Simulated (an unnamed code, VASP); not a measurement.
## CsCl in VASP and in the unnamed code

```
Cs Cl
1.0
     0.00000    3.50655    3.50655
     3.50655    0.00000    3.50655
     3.50655    3.50655    0.00000
Cs Cl
1 1
Direct
  0.00000 0.00000 0.00000
  0.50000 0.50000 0.50000
```

Alike in both runs: task single point; functional PBE; k mesh 2 × 2 × 2; occupations gaussian, width 0.1 eV; no spin polarisation.

```csv
,VASP,unnamed code
version,VASP 6.6.1,unnamed code
potentials or method,"VASP PAW PBE potentials, release 64 (Cs_sv, Cl), cutoff 500 eV","scalar-relativistic, plane waves, PAW"
valence electrons in the cell,16,16
```

|  | VASP | unnamed code | unnamed code less VASP |
| --- | --- | --- | --- |
| gap on the k mesh at the Fermi level (eV) | 4.89 | 4.90 | +0.010 |
| least direct gap on the mesh (eV) | 4.91 | 4.92 | +0.013 |
| pressure (GPa) | 0.5 | 0.4 | -0.01 |

The k mesh is coarse, so the values compare programs but aren't converged. Spin-orbit coupling is off throughout.

How long it took:

- unnamed code: 2 s of wall time on 1 thread (processor not recorded), started by `dft run input.yaml --threads 1 --pin off --max-ram 1331MiB --backend cpu --events-out ev --progress --plain --runs-dir out`.

Each time is that of a single run on a host shared with other jobs, which can slow it. A run may also have computed things that aren't shown. The unnamed code was a development build. These times show the scale of the cost.
